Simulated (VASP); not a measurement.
RbCl: single point with PBEsol

Crystal: RbCl.

```
CELL_PARAMETERS angstrom
0.00000 3.31708 3.31708
3.31708 0.00000 3.31708
3.31708 3.31708 0.00000
ATOMIC_POSITIONS crystal
Rb 0.00000 0.00000 0.00000
Cl 0.50000 0.50000 0.50000
```

| Item | Value |
| --- | --- |
| Program | VASP 6.6.1 |
| Task | single point |
| Functional | PBEsol |
| Potentials or basis | VASP PAW PBE potentials, release 64 (Rb_sv, Cl) |
| Cutoff | 500 eV |
| k mesh | 7 × 7 × 7 |
| Occupations | gaussian, width 0.05 eV |
| Spin | non-collinear spin, zero start, spin-orbit coupling |
| Starting moments | [[0.0, 0.0, 0.0], [0.0, 0.0, 0.0]] μB |
| Dipole correction | no |
| Further INCAR settings | ALGO = Normal; EDIFF = 1e-06; NBANDS = 28 |

The pressure is -0.6 GPa. The net moment is 0.00 μB per cell. The valence electrons inside the program's atomic spheres are Rb 7.31; Cl 5.11.

Moments on the atoms (μB; x, y, z):
```
Rb  0.00 0.00 0.00
Cl  0.00 0.00 0.00
```

Run time: 53 s on 1 thread of Intel(R) Xeon(R) 6975P-C (Granite Rapids) (shared host), peak memory 0.4 GiB.

Caveat: the PAW data sets were made with another functional, which shifts forces and pressure a little.
